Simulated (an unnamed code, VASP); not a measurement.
## Hf3ZrS8: VASP beside the unnamed code

The input INCAR:

```
SYSTEM = Hf3ZrS8
ALGO = Normal
EDIFF = 1E-6
EDIFFG = -0.04
ENCUT = 600
GGA = PE
IBRION = 2
ISIF = 3
ISMEAR = 0
KPAR = 4
LASPH = .TRUE.
LCHARG = .FALSE.
LREAL = .FALSE.
LWAVE = .FALSE.
NELM = 100
NSW = 90
PREC = Accurate
SIGMA = 0.1
```

File KPOINTS:

```
k-points
0
G
  4 4 4
  0 0 0
```

Contents of POSCAR:

```
Hf3ZrS8
1.0
    5.9582060700     -3.5811486200      0.0000000000
    5.9582060700      3.5811486200      0.0000000000
    0.0000000000      0.0000000000      6.2027313600
Zr Hf S
1 3 8
Direct
    0.5000000000      0.5000000000      0.5000000000
    0.7500000000      0.2500000000      0.0000000000
    0.2500000000      0.7500000000      0.0000000000
    0.0000000000      0.0000000000      0.5000000000
    0.8819760400      0.8819760400      0.1666666700
    0.3819760400      0.3819760400      0.1666666700
    0.6319760400      0.1319760400      0.6666666700
    0.1319760400      0.6319760400      0.6666666700
    0.8680239600      0.3680239600      0.3333333300
    0.3680239600      0.8680239600      0.3333333300
    0.6180239600      0.6180239600      0.8333333300
    0.1180239600      0.1180239600      0.8333333300
```

Input for the unnamed code:

```yaml
crystal:
  lattice:
    - [5.95820607, -3.58114862, 0.0]
    - [5.95820607, 3.58114862, 0.0]
    - [0.0, 0.0, 6.20273136]
  atoms:
    - { symbol: Zr, position: [0.5, 0.5, 0.5] }
    - { symbol: Hf, position: [0.75, 0.25, 0.0] }
    - { symbol: Hf, position: [0.25, 0.75, 0.0] }
    - { symbol: Hf, position: [0.0, 0.0, 0.5] }
    - { symbol: S, position: [0.88197604, 0.88197604, 0.16666667] }
    - { symbol: S, position: [0.38197604, 0.38197604, 0.16666667] }
    - { symbol: S, position: [0.63197604, 0.13197604, 0.66666667] }
    - { symbol: S, position: [0.13197604, 0.63197604, 0.66666667] }
    - { symbol: S, position: [0.86802396, 0.36802396, 0.33333333] }
    - { symbol: S, position: [0.36802396, 0.86802396, 0.33333333] }
    - { symbol: S, position: [0.61802396, 0.61802396, 0.83333333] }
    - { symbol: S, position: [0.11802396, 0.11802396, 0.83333333] }
basis:
  ecutwfc: 420
kpoints:
  mp_grid: { grid: [4, 4, 4] }
hamiltonian:
  xc: pbe
scf:
  occupations: { method: gaussian, width: 0.1 }
  lower_state_search: "off"
output:
  forces: true
  stress: true
  eigenvalues: true
relax:
  adjacent_minimum: "off"
  f_tol: 0.04
  max_steps: 70
  cell: { stress_tol: 0.4 }
```

Alike in both runs: task relaxation of cell and atoms; functional PBE; k mesh 4 × 4 × 4; occupations gaussian, width 0.1 eV; no spin polarisation.

|  | VASP | unnamed code |
| --- | --- | --- |
| version | VASP 6.6.1 | unnamed code |
| potentials or method | VASP PAW PBE potentials, release 64 (Zr_sv, Hf_pv, S) | scalar-relativistic, plane waves, PAW |
| plane-wave cutoff (eV) | 600 | 420 |
| valence electrons in the cell | 90 | 138 |

VASP gave:

* gap on the k mesh at the Fermi level, each at its own relaxed structure (eV): 1.17
* relaxed volume (Å³/atom): 25.48
* relaxed length of the cell vector where the two differ most in proportion (Å): 7.555

Task: Which values does the unnamed code return?

Result: gap on the k mesh at the Fermi level, each at its own relaxed structure (eV): 1.16; relaxed volume (Å³/atom): 25.37; relaxed length of the cell vector where the two differ most in proportion (Å): 7.522.

VASP's potentials hold 90 valence electrons a cell and the unnamed code's 138, so a difference there can come from the potentials and not from the codes.

Spin-orbit coupling is off throughout. Noted on VASP's run: the volume moved by over 15 %.

Run times:

|  | VASP | unnamed code |
| --- | --- | --- |
| wall time | not given | 108 s |
| run on | 4 cores (one MPI rank each) | 4 threads |
| processor | Intel Xeon Platinum 8488C (Sapphire Rapids) | Intel Xeon at 2.7 GHz |
| launch command | `mpirun -np 4 vasp_std > vasp.out` | `dft run input.yaml --threads 4 --pin off --max-ram 8192MiB --backend cpu --events-out ev --progress --plain --runs-dir out` |

Each time is that of a single run on a shared host, so it is rough. The unnamed code's time covers its whole relaxation, of 6 steps. The unnamed code was a development build.
